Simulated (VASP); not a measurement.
# ThCl3 (Fm-3m) in VASP: further runs

The runs below take ThCl3 through single point, with PBE.

Everything below comes from runs of VASP 6.6.1. Logs are shortened: lines on timing, memory, paths and dates and some standing lists are left out, and cuts for length are marked.

## Step 1: The cell of the first run

It takes space group Fm-3m (No. 225, cubic). Conventional cell: a = 6.984 Å, b = 6.984 Å, c = 6.984 Å, α = 90.00°, β = 90.00°, γ = 90.00°. Th (site symmetry m-3m) has 14 Cl at 3.02 to 3.49 Å within 4.0 Å. Within 4.0 Å of Cl (site symmetry m-3m) lie 8 Cl at 3.02 Å and 6 Th at 3.49 Å. Cl (site symmetry -43m) has 4 Th at 3.02 Å and 10 Cl at 3.02 to 3.49 Å within 4.0 Å.

## Step 2: Single point, PBE

File INCAR:

```
SYSTEM = ThCl3
PREC     = Accurate       ! precision mode
ENCUT    = 520            ! plane-wave cutoff, eV
EDIFF    = 1E-6           ! SCF threshold, eV
ISMEAR   = 0              ! smearing method
SIGMA    = 0.05           ! smearing width, eV
LREAL    = .False.        ! projectors in reciprocal space
LASPH    = .True.         ! aspherical terms in the spheres
NELM     = 100            ! most SCF steps
ALGO     = Fast           ! electronic algorithm
ISIF     = 2              ! what is computed and relaxed
LWAVE    = .False.        ! write WAVECAR
LCHARG   = .True.         ! write CHGCAR
GGA      = PE             ! functional
LELF     = .True.         ! ELF
LVHAR    = .True.       
NBANDS   = 24             ! bands
```

File KPOINTS:

```
regular mesh
0
Gamma
  10 10 10
  0 0 0
```

File POSCAR:

```
ThCl3
1.0
    0.0000000000      3.4921360125      3.4921360125
    3.4921360125      0.0000000000      3.4921360125
    3.4921360125      3.4921360125      0.0000000000
Th Cl
1 3
Direct
    0.0000000000      0.0000000000      0.0000000000
    0.5000000000      0.5000000000      0.5000000000
    0.2500000000      0.2500000000      0.2500000000
    0.7500000000      0.7500000000      0.7500000000
```

Potentials or basis: VASP PAW PBE potentials, release 64 (Th, Cl).

Started as:

```sh
$ cat potpaw_PBE.64/Th/POTCAR potpaw_PBE.64/Cl/POTCAR > POTCAR
$ mpirun -np 1 vasp_std > vasp.out
```

OUTCAR:

```text
SYSTEM = ThCl3
   PREC = Accurate
   ENCUT = 520
   EDIFF = 1E-6
   ISMEAR = 0
   LREAL = .False.
   LASPH = .True.
   NELM = 100
   ISIF = 2
   GGA = PE

 ion  position               nearest neighbor table
   1  0.000  0.000  0.000-   4 3.02   4 3.02   4 3.02   3 3.02   4 3.02   3 3.02   3 3.02   3 3.02

   2  0.500  0.500  0.500-
   3  0.250  0.250  0.250-   1 3.02   1 3.02   1 3.02   1 3.02
   4  0.750  0.750  0.750-   1 3.02   1 3.02   1 3.02   1 3.02

  LATTYP: Found a face centered cubic cell.
 ALAT       =     6.9842720250

  Lattice vectors:

 A1 = (   0.0000000000,   3.4921360125,   3.4921360125)
 A2 = (   3.4921360125,   0.0000000000,   3.4921360125)
 A3 = (   3.4921360125,   3.4921360125,   0.0000000000)

Analysis of symmetry for initial positions (statically):
=====================================================================
 Subroutine PRICEL returns:
 Original cell was already a primitive cell.

 Routine SETGRP: Setting up the symmetry group for a
 face centered cubic supercell.

 Subroutine GETGRP returns: Found 48 space group operations
 (whereof 48 operations were pure point group operations)
 out of a pool of 48 trial point group operations.

The static configuration has the point symmetry O_h .

Analysis of symmetry for dynamics (positions and initial velocities):
=====================================================================
 Subroutine PRICEL returns:
 Original cell was already a primitive cell.

 Routine SETGRP: Setting up the symmetry group for a
 face centered cubic supercell.

 Subroutine GETGRP returns: Found 48 space group operations
 (whereof 48 operations were pure point group operations)
 out of a pool of 48 trial point group operations.

The dynamic configuration has the point symmetry O_h .

 Subroutine INISYM returns: Found 48 space group operations
 (whereof 48 operations are pure point group operations),
 and found     1 'primitive' translations

----------------------------------------------------------------------------------------

                                     Primitive cell

  volume of cell :      85.1733

  direct lattice vectors                    reciprocal lattice vectors
     0.000000000  3.492136013  3.492136013    -0.143178845  0.143178845  0.143178845
     3.492136013  0.000000000  3.492136013     0.143178845 -0.143178845  0.143178845
     3.492136013  3.492136013  0.000000000     0.143178845  0.143178845 -0.143178845

  length of vectors
     4.938626111  4.938626111  4.938626111     0.247993034  0.247993034  0.247993034

  position of ions in fractional coordinates (direct lattice)
     0.000000000  0.000000000  0.000000000
     0.500000000  0.500000000  0.500000000
     0.250000000  0.250000000  0.250000000
     0.750000000  0.750000000  0.750000000

  ion indices of the primitive-cell ions
   primitive index   ion index
                 1           1
                 2           2
                 3           3
                 4           4

----------------------------------------------------------------------------------------

 KPOINTS: regular mesh

Automatic generation of k-mesh.
 Grid dimensions read from file:
 generate k-points for:   10   10   10

 Generating k-lattice:

  Cartesian coordinates                     Fractional coordinates (reciprocal lattice)
    -0.014317884  0.014317884  0.014317884     0.100000000  0.000000000  0.000000000
     0.014317884 -0.014317884  0.014317884     0.000000000  0.100000000  0.000000000
     0.014317884  0.014317884 -0.014317884     0.000000000  0.000000000  0.100000000

  Length of vectors
     0.024799303  0.024799303  0.024799303

  Shift w.r.t. Gamma in fractional coordinates (k-lattice)
     0.000000000  0.000000000  0.000000000

 Subroutine IBZKPT returns following result:
 ===========================================

 Found     47 irreducible k-points:

 Following reciprocal coordinates:
            Coordinates               Weight
  0.000000  0.000000  0.000000      1.000000
  0.100000  0.000000  0.000000      8.000000
  0.200000  0.000000  0.000000      8.000000
  0.300000  0.000000  0.000000      8.000000
  0.400000  0.000000  0.000000      8.000000
  0.500000  0.000000  0.000000      4.000000
[... 16 lines left out ...]
  0.300000  0.300000  0.000000      6.000000
  0.400000  0.300000  0.000000     24.000000
 [... further k-points ...]
   k-points           NKPTS =     47   k-points in BZ     NKDIM =     47   number of bands    NBANDS=     24
   number of dos      NEDOS =    301   number of ions     NIONS =      4
   total plane-waves  NPLWV =  64000
   dimension x,y,z NGX =    40 NGY =   40 NGZ =   40
   dimension x,y,z NGXF=    80 NGYF=   80 NGZF=   80
   ions per type =               1   3
   NGX,Y,Z   is equivalent  to a cutoff of  13.46, 13.46, 13.46 a.u.
   NGXF,Y,Z  is equivalent  to a cutoff of  26.93, 26.93, 26.93 a.u.
 SYSTEM =  ThCl3
   PREC   = accura    normal or accurate (medium, high low for compatibility)
   ISTART =      0    job   : 0-new  1-cont  2-samecut
   ICHARG =      2    charge: 1-file 2-atom 10-const
   ISPIN  =      1    spin polarized calculation?
   LNONCOLLINEAR =      F non collinear calculations
   LSORBIT =      F    spin-orbit coupling
   LASPH  =      T    aspherical Exc in radial PAW
   ENCUT  =  520.0 eV  38.22 Ry    6.18 a.u.   9.18  9.18  9.18*2*pi/ulx,y,z
   NELM   =    100;   NELMIN=  2; NELMDL= -5     # of ELM steps
   EDIFF  = 0.1E-05   stopping-criterion for ELM
   LREAL  =      F    real-space projection
   EDIFFG = 0.1E-04   stopping-criterion for IOM
   NSW    =      0    number of steps for IOM
   IBRION =     -1    ionic relax: 0-MD 1-quasi-New 2-CG
   NFREE  =      0    steps in history (QN), initial steepest desc. (CG)
   ISIF   =      2    stress and relaxation
   ISYM   =      2    0-nonsym 1-usesym 2-fastsym
   POTIM  = 0.5000    time-step for ionic-motion
   TEBEG  =    0.0;   TEEND  =   0.0 temperature during run
   PSTRESS=    0.0 pullay stress
   NELECT =      33.0000    total number of electrons
   NUPDOWN=      -1.0000    fix difference up-down
   EMIN   =  10.00;   EMAX   =-10.00  energy-range for DOS
   EFERMI =   0.00;   METHOD = LEGACY
   ISMEAR =     0;   SIGMA  =   0.05  broadening in eV -4-tet -1-fermi 0-gaus
   EFERMI_NEDOS =   21; number of points for ismear=-14 and -15
   IALGO  =     68    algorithm
   IMIX   =      4    mixing-type and parameters
     AMIX     =   0.40;   BMIX     =  1.00
     AMIX_MAG =   1.60;   BMIX_MAG =  1.00
  volume/ion in A,a.u.               =      21.29       143.69
  Fermi-wavevector in a.u.,A,eV,Ry     =   1.193470  2.255332 19.379753  1.424372
  Thomas-Fermi vector in A             =   2.329484
   LORBIT       =      0    0 simple, 1 ext, 2 COOP (PROOUT), +10 PAW based schemes
   GGA     = PE    functional components
   LHFCALC =     F    Hartree Fock is set to
   AEXX    =    0.0000 exact exchange contribution
   IVDW    =     0    specifies the selected vdW correction
   LEPSILON=     F    determine dielectric tensor
   LRPA    =     F    only Hartree local field effects (RPA)
 non-spin polarized calculation
 RMM-DIIS sequential band-by-band and
 Gauss-broadening in eV      SIGMA  =   0.05
  energy-cutoff  :      520.00
  volume of cell :       85.17
 maximum number of plane-waves:      2307
 NGX is ok and might be reduce to    40
   NGX = 19   NGY = 19   NGZ = 19

 number of electron      33.0000005 magnetization

 Free energy of the ion-electron system (eV)
  ---------------------------------------------------
  ext. energy  EPLUGINS =         0.00000000
  ---------------------------------------------------
  free energy    TOTEN  =       -19.01244774 eV

  energy without entropy =      -19.00770845  energy(sigma->0) =      -19.01007809

 E-fermi :   8.5460     XC(G=0): -10.4731

 val. band max:        8.5345620126   @ k =   0.5000   0.3000   0.0000
 cond. band min:       8.5578457520   @ k =  -0.2000   0.1000   0.0000
 fundamental gap:      0.0232837393
 Fermi energy:         8.5459563496

 k-point     1 :       0.0000    0.0000    0.0000
  band No.  band energies     occupation
      1     -33.1066      2.00000
      2     -11.0237      2.00000
      3     -11.0237      2.00000
      4     -11.0237      2.00000
      5     -10.4161      2.00000
      6      -9.1246      2.00000
[... 16 lines left out ...]
     23       9.4380      0.00000
     24      10.2434      0.00000

 k-point     2 :       0.1000    0.0000    0.0000
  band No.  band energies     occupation
      1     -33.1062      2.00000
      2     -11.1885      2.00000
      3     -11.0267      2.00000
      4     -11.0267      2.00000
      5     -10.2050      2.00000
      6      -9.1481      2.00000
[... 16 lines left out ...]
     23       9.4107      0.00000
     24      10.5616      0.00000

 k-point     3 :       0.2000    0.0000    0.0000
  band No.  band energies     occupation
      1     -33.1052      2.00000
      2     -11.4350      2.00000
      3     -11.0346      2.00000
      4     -11.0346      2.00000
      5      -9.8582      2.00000
      6      -9.1773      2.00000
[... 16 lines left out ...]
     23       9.3287      0.00000
     24       9.5028      0.00000

 k-point     4 :       0.3000    0.0000    0.0000
  band No.  band energies     occupation
      1     -33.1039      2.00000
      2     -11.6285      2.00000
      3     -11.0444      2.00000
      4     -11.0444      2.00000
      5      -9.6470      2.00000
      6      -9.0838      2.00000
[... 16 lines left out ...]
     23       9.2672      0.00000
     24       9.6842      0.00000

 k-point     5 :       0.4000    0.0000    0.0000
  band No.  band energies     occupation
      1     -33.1029      2.00000
      2     -11.7469      2.00000
      3     -11.0522      2.00000
      4     -11.0522      2.00000
      5      -9.6193      2.00000
      6      -8.8837      2.00000
[... 451 lines left out ...]
 k-point    22 :      -0.2000    0.2000    0.0000
  band No.  band energies     occupation
      1     -33.1035      2.00000
      2     -11.6004      2.00000
      3     -11.1903      2.00000
      4     -11.0433      2.00000
      5      -9.3854      2.00000
      6      -9.1898      2.00000
[... 16 lines left out ...]
     23       9.2594      0.00000
     24       9.3128      0.00000

 k-point    23 :       0.3000    0.3000    0.0000
  band No.  band energies     occupation
      1     -33.1030      2.00000
      2     -11.6864      2.00000
      3     -11.0794      2.00000
      4     -11.0794      2.00000
      5      -9.3482      2.00000
      6      -9.2128      2.00000
[... 16 lines left out ...]
     23       9.3207      0.00000
     24       9.7944      0.00000

 k-point    24 :       0.4000    0.3000    0.0000
  band No.  band energies     occupation
      1     -33.1022      2.00000
      2     -11.7371      2.00000
      3     -11.1334      2.00000
      4     -11.0890      2.00000
      5      -9.3559      2.00000
      6      -9.0052      2.00000
[... 16 lines left out ...]
     23       9.2469      0.00000
     24       9.5233      0.00000

 [... further k-points ...]
[... 5 lines left out ...]
  --------------------------------------------------------------------------------------
  -------------------------------------------------------------------------------------
  Total       -0.0610866     -0.0610866     -0.0610866     -0.0000000      0.0000000     -0.0000000
  in kB       -1.1490868     -1.1490868     -1.1490868     -0.0000000      0.0000000     -0.0000000
  external PRESSURE =      -1.1490868 kB  Pullay stress =       0.0000000 kB

 VOLUME and BASIS-vectors are now :
 -----------------------------------------------------------------------------
  energy-cutoff  :      520.00
  volume of cell :       85.17
      direct lattice vectors                 reciprocal lattice vectors
     0.000000000  3.492136013  3.492136013    -0.143178845  0.143178845  0.143178845
     3.492136013  0.000000000  3.492136013     0.143178845 -0.143178845  0.143178845
     3.492136013  3.492136013  0.000000000     0.143178845  0.143178845 -0.143178845

 POSITION                                       TOTAL-FORCE (eV/Angst)
 -----------------------------------------------------------------------------------
      0.00000      0.00000      0.00000        -0.000000     -0.000000     -0.000000
      3.49214      3.49214      3.49214        -0.000000     -0.000000     -0.000000
      1.74607      1.74607      1.74607        -0.000000     -0.000000     -0.000000
      5.23820      5.23820      5.23820         0.000000      0.000000      0.000000
 -----------------------------------------------------------------------------------
    total drift:                               -0.000000      0.000000      0.000000

  FREE ENERGIE OF THE ION-ELECTRON SYSTEM (eV)
  ---------------------------------------------------
  free  energy   TOTEN  =       -19.0124477375 eV

  energy  without entropy=      -19.0077084498  energy(sigma->0) =      -19.01007809
```

It took 4.6 min on 1 thread of Intel Xeon Platinum 8259CL at 2.50GHz (Skylake/Cascade Lake), shared host; peak memory 0.31 GiB.

What came out:

```
Free energy            : -19.0124 eV
Pressure               : -0.1 GPa
Band gap on the k mesh : zero (an odd number of electrons rules out a gap without spin polarisation)
```

Caveat: spin-orbit coupling is left out, which moves the levels of the heavy elements; an odd number of electrons without spin polarisation forces a metal; a magnetic or distorted state may lie lower.

## Step 3: Single point, PBE (20.44 Å³/atom)

This run uses another cell than the first one, of 20.44 Å³/atom.

File INCAR:

```
ALGO = Normal ; EDIFF = 1E-6
ENCUT = 520 ; GGA = PE
ISIF = 2 ; ISMEAR = 0
LASPH = True ; LCHARG = False
LREAL = False ; LWAVE = False
NBANDS = 24 ; NELM = 100
PREC = Accurate ; SIGMA = 0.05
```

File KPOINTS:

```
k-points
0
Gamma
  10 10 10
```

File POSCAR:

```
ThCl3
1.0
    0.0000000000      3.4449391997      3.4449391997
    3.4449391997      0.0000000000      3.4449391997
    3.4449391997      3.4449391997      0.0000000000
Th Cl
1 3
Direct
    0.0000000000      0.0000000000      0.0000000000
    0.5000000000      0.5000000000      0.5000000000
    0.2500000000      0.2500000000      0.2500000000
    0.7500000000      0.7500000000      0.7500000000
```

Potentials or basis: VASP PAW PBE potentials, release 64 (Th, Cl).

Started as:

```sh
$ cat potpaw_PBE.64/Th/POTCAR potpaw_PBE.64/Cl/POTCAR > POTCAR
$ mpirun -np 1 vasp_std > vasp.out
```

Run time: 92 s. Hardware: 1 thread of Intel Xeon Platinum 8259CL at 2.50GHz (Skylake/Cascade Lake), shared host; peak memory 0.26 GiB.

It converged, with:

- Free energy: -18.9823 eV
- Pressure: 2.9 GPa
- Band gap on the k mesh: zero (an odd number of electrons rules out a gap without spin polarisation)

Levels at points of the mesh, in eV from the Fermi level:
```tsv
k point	band 15	band 16	band 17	band 18	band 19	band 20
(0.00, 0.00, 0.00)	-4.03	-4.03	-1.04	-1.04	0.59	0.59
(0.50, 0.00, 0.00)	-4.51	-3.95	0.26	0.26	0.33	0.61
(0.50, 0.50, 0.00)	-3.85	-3.85	-0.13	0.09	0.52	0.57
```

Caveat: spin-orbit coupling is left out, which moves the levels of the heavy elements; an odd number of electrons without spin polarisation forces a metal; a magnetic or distorted state may lie lower.

The gap in the log of VASP goes by the Fermi energy; the results here count the filled bands.